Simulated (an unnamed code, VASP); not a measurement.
## Pd in VASP and in the unnamed code

The input INCAR:

```
SYSTEM = Pd
ALGO = Normal ; EDIFF = 1E-6
ENCUT = 520 ; GGA = CA
ISIF = 2 ; ISMEAR = -1
ISPIN = 2 ; LASPH = .TRUE.
LCHARG = .FALSE. ; LMAXMIX = 4
LORBIT = 11 ; LREAL = .FALSE.
LWAVE = .FALSE. ; MAGMOM = 0.5
NBANDS = 15 ; NELM = 150
PREC = Accurate ; SIGMA = 0.1
```

File KPOINTS:

```
k-points
0
G
  14 14 14
  0 0 0
```

Contents of POSCAR:

```
Pd
1.0
    0.0000000000      1.9202771092      1.9202771092
    1.9202771092      0.0000000000      1.9202771092
    1.9202771092      1.9202771092      0.0000000000
Pd
1
Direct
    0.0000000000      0.0000000000      0.0000000000
```

Input for the unnamed code:

```yaml
crystal:
  lattice:
    - [0.0, 1.9202771092, 1.9202771092]
    - [1.9202771092, 0.0, 1.9202771092]
    - [1.9202771092, 1.9202771092, 0.0]
  atoms:
    - { symbol: Pd, position: [0.0, 0.0, 0.0], spin: 0.5 }
hamiltonian:
  xc: lda
  pseudopotentials:
    kind: paw
    paw:
      Pd: "pseudopotentials/Pd.paw"
basis:
  ecutwfc: 420
  fft_grid_basis: typed
kpoints:
  mp_grid: { grid: [14, 14, 14], shift: [0, 0, 0] }
magnetization:
  spin_polarized: true
scf:
  occupations: { method: fermi_dirac, width: 0.1 }
  lower_state_search: "off"
output:
  stress: true
  write_density: true
  write_potential: true
  elf: true
  volumetric_format: npy
```

Alike in both runs: task single point; functional LDA; k mesh 14 × 14 × 14; occupations fermi-dirac, width 0.1 eV; collinear spin.

|  | VASP | unnamed code |
| --- | --- | --- |
| version | VASP 6.6.1 | unnamed code |
| potentials or method | VASP PAW LDA potentials, release 64 (Pd), cutoff 520 eV | plane waves (420 eV) with PAW, scalar-relativistic |
| valence electrons in the cell | 10 | 18 |

|  | VASP | unnamed code | unnamed code less VASP |
| --- | --- | --- | --- |
| pressure (GPa) | 0.6 | 0.3 | -0.30 |
| net moment per atom (μB) | 0.00 | 0.00 | -0.001 |

LDA's correlation is that of Perdew and Zunger in VASP and of Perdew and Wang (1992) in the unnamed code. VASP's potentials hold 10 valence electrons a cell and the unnamed code's 18, so a difference there can come from the potentials and not from the codes. The unnamed code's warnings: seeded moment not kept.

Time and hardware:

- unnamed code: 4.7 s of wall time on 2 threads of an Arm Neoverse V1, started by `dft run input.yaml --threads 2 --pin off --max-ram 5120MiB --backend cpu --events-out ev --progress --plain --runs-dir out`.

Each run was timed once on a host shared with other jobs, which can slow it. A run may also have computed things that aren't shown. The unnamed code was a development build.
